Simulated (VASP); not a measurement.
# GeSb2Te4 (P1) in VASP: relaxation of cell and atoms with PBEsol

Aim: the relaxation of cell and atoms of GeSb2Te4 with PBEsol.

Everything below comes from runs of VASP 6.6.1. Logs are shortened: lines on timing, memory, paths and dates and some standing lists are left out, and cuts for length are marked.

### 1 The cell of the first run

The typed cell holds 7 atoms: a = 7.321 Å, b = 4.209 Å, c = 7.240 Å, α = 89.57°, β = 108.55°, γ = 88.52°.

### 2 Relaxation of cell and atoms, PBEsol

Contents of INCAR:

```
SYSTEM = GeSb2Te4
PREC = Accurate ; ENCUT = 600
EDIFF = 1E-6 ; ISMEAR = -1
SIGMA = 0.05 ; LREAL = .False.
LASPH = .True. ; NELM = 80
ALGO = Normal ; ISIF = 3
LWAVE = .False. ; LCHARG = .False.
GGA = PS ; IBRION = 2
NSW = 100 ; EDIFFG = -0.01
```

Contents of KPOINTS:

```
Automatic mesh
0
Gamma
  4 4 4
  0 0 0
```

Contents of POSCAR:

```
GeSb2Te4
1.0
    7.3207617564      0.0941772175      0.0055852495
    0.0548173343      4.2087375873      0.0351571112
   -2.3090870708      0.0266674565      6.8620601386
Ge Sb Te
1 2 4
Direct
    0.5146801956     -0.0041832980      0.5064008332
    0.0061949811     -0.0024299422      0.0009068566
    0.5082745254      0.4992581175      0.0080747779
    0.7353892944      0.5100445793      0.7237121883
    0.2412656690     -0.0009779722      0.7365748311
    0.2558099250      0.4878468512      0.2779076538
    0.7638986648      0.0137730929      0.2529482955
```

Potentials or basis: VASP PAW PBE potentials, release 64 (Ge_d, Sb, Te).

The run is started by

```
$ cat potpaw_PBE.64/Ge_d/POTCAR potpaw_PBE.64/Sb/POTCAR potpaw_PBE.64/Te/POTCAR > POTCAR
$ mpirun -np 1 vasp_std > vasp.out
```

OUTCAR:

```text
SYSTEM = GeSb2Te4
   PREC = Accurate
   ENCUT = 600
   EDIFF = 1E-6
   ISMEAR = -1
   LREAL = .False.
   LASPH = .True.
   NELM = 80
   ISIF = 3
   GGA = PS
   IBRION = 2
   NSW = 100
   EDIFFG = -0.01

 ion  position               nearest neighbor table
   1  0.515  0.996  0.506-   4 2.73   6 2.89   4 2.90   7 2.97   5 2.98   6 3.03
   2  0.006  0.998  0.001-   7 2.92   5 2.95   6 3.06   6 3.09   4 3.13   4 3.15
   3  0.508  0.499  0.008-   7 2.91   4 3.03   5 3.06   7 3.08   6 3.09   5 3.15
   4  0.735  0.510  0.724-   1 2.73   1 2.90   3 3.03   2 3.13   2 3.15
   5  0.241  0.999  0.737-   2 2.95   1 2.98   3 3.06   3 3.15
   6  0.256  0.488  0.278-   1 2.89   1 3.03   2 3.06   3 3.09   2 3.09
   7  0.764  0.014  0.253-   3 2.91   2 2.92   1 2.97   3 3.08

  LATTYP: Found a triclinic cell.
 ALAT       =     8.5027077902
 B/A-ratio  =     0.8515167095
 C/A-ratio  =     0.4950471649
 COS(alpha) =     0.0074455465
 COS(beta)  =     0.0286330871
 COS(gamma) =     0.5775874326

  Lattice vectors:

 A1 = (  -5.0116746856,  -0.1208446740,  -6.8676453881)
 A2 = (   2.3090870708,  -0.0266674565,  -6.8620601386)
 A3 = (  -0.0548173343,  -4.2087375873,  -0.0351571112)

Analysis of symmetry for initial positions (statically):
=====================================================================
 Subroutine PRICEL returns:
 Original cell was already a primitive cell.

 Routine SETGRP: Setting up the symmetry group for a
 triclinic supercell.

 Subroutine GETGRP returns: Found  1 space group operations
 (whereof  1 operations were pure point group operations)
 out of a pool of  2 trial point group operations.

The static configuration has the point symmetry C_1 .

Analysis of symmetry for dynamics (positions and initial velocities):
=====================================================================
 Subroutine PRICEL returns:
 Original cell was already a primitive cell.

 Routine SETGRP: Setting up the symmetry group for a
 triclinic supercell.

 Subroutine GETGRP returns: Found  1 space group operations
 (whereof  1 operations were pure point group operations)
 out of a pool of  2 trial point group operations.

The dynamic configuration has the point symmetry C_1 .

 Subroutine INISYM returns: Found  1 space group operations
 (whereof  1 operations are pure point group operations),
 and found     1 'primitive' translations

----------------------------------------------------------------------------------------

                                     Primitive cell

  volume of cell :     211.4324

  direct lattice vectors                    reciprocal lattice vectors
     7.320761756  0.094177217  0.005585250     0.136590560 -0.002163058  0.045971206
     0.054817334  4.208737587  0.035157111    -0.003055826  0.237657044 -0.001951874
    -2.309087071  0.026667456  6.862060139    -0.000095519 -0.001215853  0.145701413

  length of vectors
     7.321369629  4.209241385  7.240197760     0.144135394  0.237684704  0.145706518

  position of ions in fractional coordinates (direct lattice)
     0.514680196  0.995816702  0.506400833
     0.006194981  0.997570058  0.000906857
     0.508274525  0.499258117  0.008074778
     0.735389294  0.510044579  0.723712188
     0.241265669  0.999022028  0.736574831
     0.255809925  0.487846851  0.277907654
     0.763898665  0.013773093  0.252948295

  ion indices of the primitive-cell ions
   primitive index   ion index
                 1           1
                 2           2
                 3           3
                 4           4
                 5           5
                 6           6
                 7           7

----------------------------------------------------------------------------------------

 KPOINTS: Automatic mesh

Automatic generation of k-mesh.
 Grid dimensions read from file:
 generate k-points for:    4    4    4

 Generating k-lattice:

  Cartesian coordinates                     Fractional coordinates (reciprocal lattice)
     0.034147640 -0.000540765  0.011492801     0.250000000 -0.000000000  0.000000000
    -0.000763957  0.059414261 -0.000487969     0.000000000  0.250000000  0.000000000
    -0.000023880 -0.000303963  0.036425353    -0.000000000 -0.000000000  0.250000000

  Length of vectors
     0.036033848  0.059421176  0.036426629

  Shift w.r.t. Gamma in fractional coordinates (k-lattice)
     0.000000000  0.000000000  0.000000000

 Subroutine IBZKPT returns following result:
 ===========================================

 Found     36 irreducible k-points:

 Following reciprocal coordinates:
            Coordinates               Weight
  0.000000  0.000000  0.000000      1.000000
  0.250000  0.000000  0.000000      2.000000
  0.500000  0.000000  0.000000      1.000000
 -0.000000  0.250000  0.000000      2.000000
  0.250000  0.250000  0.000000      2.000000
  0.500000  0.250000  0.000000      2.000000
[... 16 lines left out ...]
 -0.000000 -0.250000  0.250000      2.000000
  0.250000 -0.250000  0.250000      2.000000
 [... further k-points ...]
   k-points           NKPTS =     36   k-points in BZ     NKDIM =     36   number of bands    NBANDS=     28
   number of dos      NEDOS =    301   number of ions     NIONS =      7
   total plane-waves  NPLWV = 129600
   dimension x,y,z NGX =    60 NGY =   36 NGZ =   60
   dimension x,y,z NGXF=   120 NGYF=   72 NGZF=  120
   ions per type =               1   2   4
   NGX,Y,Z   is equivalent  to a cutoff of  13.62, 14.22, 13.78 a.u.
   NGXF,Y,Z  is equivalent  to a cutoff of  27.25, 28.44, 27.55 a.u.
 SYSTEM =  GeSb2Te4
   PREC   = accura    normal or accurate (medium, high low for compatibility)
   ISTART =      0    job   : 0-new  1-cont  2-samecut
   ICHARG =      2    charge: 1-file 2-atom 10-const
   ISPIN  =      1    spin polarized calculation?
   LNONCOLLINEAR =      F non collinear calculations
   LSORBIT =      F    spin-orbit coupling
   LASPH  =      T    aspherical Exc in radial PAW
   ENCUT  =  600.0 eV  44.10 Ry    6.64 a.u.  14.62  8.41 14.46*2*pi/ulx,y,z
   NELM   =     80;   NELMIN=  2; NELMDL= -5     # of ELM steps
   EDIFF  = 0.1E-05   stopping-criterion for ELM
   LREAL  =      F    real-space projection
   EDIFFG = -.1E-01   stopping-criterion for IOM
   NSW    =    100    number of steps for IOM
   IBRION =      2    ionic relax: 0-MD 1-quasi-New 2-CG
   NFREE  =      1    steps in history (QN), initial steepest desc. (CG)
   ISIF   =      3    stress and relaxation
   ISYM   =      2    0-nonsym 1-usesym 2-fastsym
   POTIM  = 0.5000    time-step for ionic-motion
   TEBEG  =    0.0;   TEEND  =   0.0 temperature during run
   PSTRESS=    0.0 pullay stress
   NELECT =      48.0000    total number of electrons
   NUPDOWN=      -1.0000    fix difference up-down
   EMIN   =  10.00;   EMAX   =-10.00  energy-range for DOS
   EFERMI =   0.00;   METHOD = LEGACY
   ISMEAR =    -1;   SIGMA  =   0.05  broadening in eV -4-tet -1-fermi 0-gaus
   EFERMI_NEDOS =   21; number of points for ismear=-14 and -15
   IALGO  =     38    algorithm
   IMIX   =      4    mixing-type and parameters
     AMIX     =   0.40;   BMIX     =  1.00
     AMIX_MAG =   1.60;   BMIX_MAG =  1.00
  volume/ion in A,a.u.               =      30.20       203.83
  Fermi-wavevector in a.u.,A,eV,Ry     =   0.998692  1.887253 13.570245  0.997385
  Thomas-Fermi vector in A             =   2.130932
   LORBIT       =      0    0 simple, 1 ext, 2 COOP (PROOUT), +10 PAW based schemes
   GGA     = PS    functional components
   LHFCALC =     F    Hartree Fock is set to
   AEXX    =    0.0000 exact exchange contribution
   IVDW    =     0    specifies the selected vdW correction
   LEPSILON=     F    determine dielectric tensor
   LRPA    =     F    only Hartree local field effects (RPA)
 conjugate gradient relaxation of ions
 non-spin polarized calculation
  energy-cutoff  :      600.00
  volume of cell :      211.43
 maximum number of plane-waves:      7088
 NGX is ok and might be reduce to    60

--------------------------------------- Ionic step        1  -------------------------------------------

 number of electron      48.0000003 magnetization

 Free energy of the ion-electron system (eV)
  ---------------------------------------------------
  ext. energy  EPLUGINS =         0.00000000
  ---------------------------------------------------
  free energy    TOTEN  =       -28.52203279 eV

  energy without entropy =      -28.51018866  energy(sigma->0) =      -28.51611073

------------------------ aborting loop because EDIFF is reached ----------------------------------------

  FORCE on cell =-STRESS in cart. coord.  units (eV):
  Direction    XX          YY          ZZ          XY          YZ          ZX
  --------------------------------------------------------------------------------------
  -------------------------------------------------------------------------------------
  Total        1.0574429      1.0380875      0.9853896     -2.4158809     -2.6077564     -0.2001941
  in kB        8.0130141      7.8663447      7.4670140    -18.3068875    -19.7608679     -1.5170161
  external PRESSURE =       7.7821243 kB  Pullay stress =       0.0000000 kB
[... 104 lines left out ...]
  FREE ENERGIE OF THE ION-ELECTRON SYSTEM (eV)
  ---------------------------------------------------
  free  energy   TOTEN  =       -28.6478600502 eV

  energy  without entropy=      -28.6376338319  energy(sigma->0) =      -28.64274694

[... ionic steps 4 to 35 ...]

--------------------------------------- Ionic step       36  -------------------------------------------

 number of electron      47.9999999 magnetization

------------------------ aborting loop because EDIFF is reached ----------------------------------------
[... 77 lines left out ...]
--------------------------------------- Ionic step       38  -------------------------------------------

 number of electron      47.9999998 magnetization

 Free energy of the ion-electron system (eV)
  ---------------------------------------------------
  ext. energy  EPLUGINS =         0.00000000
  ---------------------------------------------------
  free energy    TOTEN  =       -28.77431510 eV

  energy without entropy =      -28.77030627  energy(sigma->0) =      -28.77231069

 E-fermi :   5.9668     XC(G=0):  -9.4430

 val. band max:        5.9089869908   @ k =   0.5000   0.5000   0.5000
 cond. band min:       5.9987053249   @ k =   0.5000   0.5000   0.5000
 fundamental gap:      0.0897183340
 Fermi energy:         5.9668263725

 k-point     1 :       0.0000    0.0000    0.0000
  band No.  band energies     occupation
      1     -18.7679      2.00000
      2     -18.7626      2.00000
      3     -18.7496      2.00000
      4     -18.7457      2.00000
      5     -18.7391      2.00000
      6      -7.2524      2.00000
[... 733 lines left out ...]
     27       7.2833      0.00000
     28       8.1326      0.00000

 [... further k-points ...]

------------------------ aborting loop because EDIFF is reached ----------------------------------------

  FORCE on cell =-STRESS in cart. coord.  units (eV):
  Direction    XX          YY          ZZ          XY          YZ          ZX
  --------------------------------------------------------------------------------------
  -------------------------------------------------------------------------------------
  Total        0.0111939      0.0200621     -0.0025171      0.0086207      0.0003691      0.0001184
  in kB        0.0822287      0.1473731     -0.0184905      0.0633264      0.0027117      0.0008694
  external PRESSURE =       0.0703704 kB  Pullay stress =       0.0000000 kB
[... 22 lines left out ...]
  FREE ENERGIE OF THE ION-ELECTRON SYSTEM (eV)
  ---------------------------------------------------
  free  energy   TOTEN  =       -28.7743151024 eV

  energy  without entropy=      -28.7703062721  energy(sigma->0) =      -28.77231069

 reached required accuracy - stopping structural energy minimisation
```

Run time: 34 min. Hardware: 1 thread of Intel Xeon 6975P-C (Granite Rapids), shared host; peak memory 0.56 GiB.

What came out:

| Item | Value |
| --- | --- |
| Free energy | -28.7743 eV |
| Relaxed volume | 31.16 Å³/atom |
| Relaxed cell | a = 7.502 Å, b = 4.242 Å, c = 7.258 Å, α = 89.91°, β = 109.18°, γ = 90.22° |
| Space group after relaxing (to 0.1 Å) | Pm (No. 6) |
| Energy gained by relaxing | 36.0 meV/atom |
| Ionic steps | 38 |
| Pressure after relaxing | 0.0 GPa |
| Largest force after relaxing | 0.009 eV/Å |
| Band gap on the k mesh | 0.09 eV |

Forces on the atoms (eV/Å):
```
Ge   0.008  0.003  0.001
Sb  -0.004  0.007 -0.002
Sb  -0.005 -0.007 -0.001
Te   0.002  0.000 -0.002
Te   0.001 -0.002  0.004
Te   0.001  0.000  0.002
Te  -0.003  0.000 -0.003
```

Step by step:
| step | energy change (eV) | largest force (eV/Å) | pressure (GPa) | volume (Å³) |
| --- | --- | --- | --- | --- |
| 1 | 0.0000 | 0.8447 | 0.78 | 211.43 |
| 2 | -0.1220 | 0.4114 | -0.61 | 215.83 |
| 3 | -0.1258 | 0.4314 | -0.44 | 215.16 |
| 4 | -0.1624 | 0.3410 | -0.04 | 213.32 |
| 5 | -0.1791 | 0.2335 | 0.55 | 211.09 |
| 6 | -0.1900 | 0.1912 | -0.19 | 213.99 |
| 7 | -0.1900 | 0.1910 | -0.17 | 213.86 |
| 8 | -0.1970 | 0.1621 | -0.13 | 213.83 |
| 9 | -0.2011 | 0.1885 | -0.05 | 213.79 |
| 10 | -0.2071 | 0.2112 | 0.13 | 213.47 |
| 11 | -0.2099 | 0.2221 | 0.34 | 213.12 |
| 12 | -0.2157 | 0.2031 | 0.20 | 214.00 |
| 13 | -0.2222 | 0.2168 | -0.10 | 216.66 |
| 14 | -0.2277 | 0.2105 | -0.07 | 216.81 |
| 15 | -0.2313 | 0.2173 | 0.07 | 217.07 |
| 16 | -0.2376 | 0.1821 | 0.03 | 217.52 |
| 17 | -0.2432 | 0.1602 | 0.00 | 218.39 |
| 18 | -0.2470 | 0.0906 | -0.06 | 218.59 |
| 19 | -0.2481 | 0.0710 | -0.10 | 218.77 |
| 20 | -0.2496 | 0.0632 | 0.05 | 218.19 |
| 21 | -0.2497 | 0.0655 | 0.11 | 218.04 |
| 22 | -0.2505 | 0.0472 | -0.04 | 218.53 |
| 23 | -0.2505 | 0.0438 | -0.11 | 218.70 |
| 24 | -0.2511 | 0.0387 | -0.03 | 218.42 |
| 25 | -0.2511 | 0.0402 | 0.01 | 218.32 |
| 26 | -0.2514 | 0.0310 | 0.01 | 218.29 |
| 27 | -0.2517 | 0.0217 | 0.03 | 218.24 |
| 28 | -0.2518 | 0.0205 | -0.06 | 218.47 |
| 29 | -0.2518 | 0.0208 | -0.04 | 218.44 |
| 30 | -0.2520 | 0.0145 | 0.01 | 218.28 |
| 31 | -0.2520 | 0.0183 | 0.02 | 218.22 |
| 32 | -0.2520 | 0.0269 | 0.04 | 218.11 |
| 33 | -0.2520 | 0.0221 | 0.02 | 218.17 |
| 34 | -0.2521 | 0.0194 | -0.01 | 218.21 |
| 35 | -0.2521 | 0.0183 | -0.01 | 218.23 |
| 36 | -0.2522 | 0.0143 | -0.01 | 218.21 |
| 37 | -0.2523 | 0.0111 | -0.01 | 218.17 |
| 38 | -0.2523 | 0.0088 | 0.01 | 218.11 |

Final structure:
```
CELL_PARAMETERS angstrom
7.50155 -0.01530 -0.00694
-0.00785 4.24152 0.00102
-2.37811 0.00562 6.85705
ATOMIC_POSITIONS crystal
Ge 0.53600 0.99598 0.50443
Sb 0.03908 0.99600 0.00649
Sb 0.49373 0.50316 0.99727
Te 0.73604 0.50030 0.73968
Te 0.23405 0.00282 0.72909
Te 0.24498 0.50030 0.27274
Te 0.74165 0.00477 0.25683
```

Levels at points of the mesh, in eV from the valence-band top:
| k point | band 22 | band 23 | band 24 | band 25 | band 26 | band 27 |
| --- | --- | --- | --- | --- | --- | --- |
| (0.00, 0.00, 0.00) | -0.89 | -0.81 | -0.25 | 0.20 | 0.45 | 0.54 |
| (0.50, 0.00, 0.00) | -0.90 | -0.75 | -0.17 | 0.99 | 1.60 | 1.67 |
| (0.00, 0.50, 0.00) | -0.80 | -0.63 | -0.48 | 0.99 | 1.04 | 1.07 |
| (0.50, 0.50, 0.00) | -1.70 | -1.66 | -0.96 | 1.26 | 2.41 | 2.62 |
| (0.00, 0.00, 0.50) | -1.08 | -0.78 | -0.16 | 0.84 | 1.25 | 1.35 |
| (0.50, 0.00, 0.50) | -1.26 | -1.14 | -0.47 | 0.64 | 0.98 | 2.13 |
| (0.00, 0.50, 0.50) | -1.62 | -1.43 | -1.17 | 1.22 | 2.55 | 2.69 |
| (0.50, 0.50, 0.50) | -1.05 | -0.91 | 0.00 | 0.09 | 0.22 | 0.63 |

Caveat: the PAW data sets were made with another functional, which shifts forces and pressure a little; spin-orbit coupling is left out, which moves the levels of the heavy elements. A k mesh can miss the band edges.
